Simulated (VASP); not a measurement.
Crystal: O.

```
O
1.0
     2.28177    0.00000    0.00000
     0.00000    2.28177    0.00000
     0.00000    0.00000    2.28177
O
1
Direct
  0.00000 0.00000 0.00000
```

* Program: VASP 6.6.1
* Task: relaxation of cell and atoms
* Functional: PBE
* Potentials or basis: VASP PAW PBE potentials, release 64 (O)
* Cutoff: 600 eV
* k mesh: 18 × 18 × 18
* Occupations: fermi-dirac, width 0.1 eV
* Spin: no spin polarisation

At the start: pressure -26.5 GPa; volume 11.88 Å³/atom.

Where does the relaxation end?

Over 5 steps the energy falls by 485.5 meV/atom and the volume is 7.96 Å³/atom (-33.0 %); space group Pm-3m (No. 221, to 0.1 Å) before and after.

The path:
```
step  energy change (eV)  largest force (eV/Å)  pressure (GPa)  volume (Å³)
   1              0.0000                0.0000          -26.53        11.88
   2             -0.4445                0.0000          -14.02         8.81
   3             -0.4851                0.0000           -1.71         8.04
   4             -0.4855                0.0000            0.29         7.94
   5             -0.4855                0.0000           -0.10         7.96
```

Final structure:
```cif
data_structure
_symmetry_space_group_name_H-M 'P 1'
_symmetry_Int_Tables_number 1
_cell_length_a 1.9967
_cell_length_b 1.9967
_cell_length_c 1.9967
_cell_angle_alpha 90.000
_cell_angle_beta 90.000
_cell_angle_gamma 90.000
_cell_volume 7.96
loop_
_atom_site_label
_atom_site_type_symbol
_atom_site_fract_x
_atom_site_fract_y
_atom_site_fract_z
_atom_site_occupancy
O1 O 0.00000 0.00000 0.00000 1
```

Caveat: the volume moved by over 15 % at a fixed basis, so the end points are rough.

The PBE cell relaxation behind this took 24 s on one MPI rank of Intel Xeon (Emerald Rapids). The command was `mpirun -np 1 vasp_std > vasp.out`. The host was shared, so the time is rough.
